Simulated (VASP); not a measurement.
## Zr3B: relaxation of cell and atoms with PBE

The system is Zr3B.

```
Zr B
1.0
     4.15178    0.00000    0.00000
     0.00000    4.15178    0.00000
     0.00000    0.00000    4.15178
Zr B
3 1
Cartesian
  0.0000 2.0759 2.0759
  2.0759 0.0000 2.0759
  2.0759 2.0759 0.0000
  0.0000 0.0000 0.0000
```

```
Program                : VASP 6.6.1
Task                   : relaxation of cell and atoms
Functional             : PBE
Potentials or basis    : VASP PAW PBE potentials, release 64 (Zr_sv, B)
Cutoff                 : 600 eV
k mesh                 : 12 × 12 × 12
Occupations            : gaussian, width 0.1 eV
Spin                   : no spin polarisation
Dipole correction      : no
Further INCAR settings : ALGO = Fast; EDIFF = 1e-06; IBRION = 2; EDIFFG = -0.01; NSW = 100; ISIF = 3
```

```json
{"Relaxed volume": "17.92 Å³/atom", "Relaxed cell": "a = 4.154 Å, b = 4.154 Å, c = 4.154 Å, α = 90.00°, β = 90.00°, γ = 90.00°", "Space group after relaxing (to 0.1 Å)": "Pm-3m (No. 221)", "Energy gained by relaxing": "0.0 meV/atom", "Ionic steps": "3", "Pressure after relaxing": "0.0 GPa", "Band gap on the k mesh": "zero (an odd number of electrons rules out a gap without spin polarisation)"}
```

Final structure:
```xyz
4
Lattice="4.1539 0.0000 0.0000 0.0000 4.1539 0.0000 0.0000 0.0000 4.1539" Properties=species:S:1:pos:R:3 pbc="T T T"
Zr    0.0000    2.0769    2.0769
Zr    2.0769    0.0000    2.0769
Zr    2.0769    2.0769    0.0000
B     0.0000    0.0000    0.0000
```

Levels at points of the mesh, in eV from the Fermi level:
| k point | band 17 | band 18 | band 19 | band 20 | band 21 | band 22 |
| --- | --- | --- | --- | --- | --- | --- |
| (0.00, 0.00, 0.00) | -1.99 | -1.99 | -1.99 | 0.34 | 0.34 | 0.34 |
| (0.50, 0.00, 0.00) | -1.87 | -1.42 | -0.07 | 0.99 | 0.99 | 1.24 |
| (0.50, 0.50, 0.00) | -0.79 | -0.65 | -0.65 | -0.29 | 1.07 | 1.07 |
| (0.50, 0.50, 0.50) | -0.93 | -0.93 | -0.93 | 0.83 | 0.83 | 0.83 |

Run time: 13 min on 1 thread of Oxide Virtual Turin-like Processor, with other jobs on the host, peak memory 0.28 GiB.
